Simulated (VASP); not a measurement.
LiRe3, 4 atoms in the cell. Symmetry: Pm-3m, No. 221, cubic system. The conventional cell has a = 3.948 Å, b = 3.948 Å, c = 3.948 Å, α = 90.00°, β = 90.00°, γ = 90.00°. Within 2.6 Å of Li (site symmetry m-3m) lie 6 Re at 1.97 Å. Within 2.6 Å of Re (site symmetry 4/mmm) lie 2 Li at 1.97 Å. 

```yaml
Program: VASP 6.6.1
Task: single point
Functional: PBE
Potentials_or_basis: VASP PAW PBE potentials, release 64 (Li_sv, Re)
Cutoff: 750 eV
k_mesh: 5 × 5 × 5
Occupations: fermi-dirac, width 0.05 eV
Spin: no spin polarisation
Dipole_correction: no
Further_INCAR_settings: ALGO = Normal; EDIFF = 1e-06; NBANDS = 20
```

Potentials or basis: VASP PAW PBE potentials, release 64 (Li_sv, Re).

Command:

```bash
$ cat potpaw_PBE.64/Li_sv/POTCAR potpaw_PBE.64/Re/POTCAR > POTCAR
$ mpirun -np 1 vasp_std > vasp.out
```

Hardware: 1 thread of Intel Xeon 8481C (shared host).

Estimate the wall time of this run.

Run time: 30 s on 1 thread of Intel Xeon 8481C, on a shared host, peak memory 0.2 GiB. Counts: scf iterations 14, k points 10.
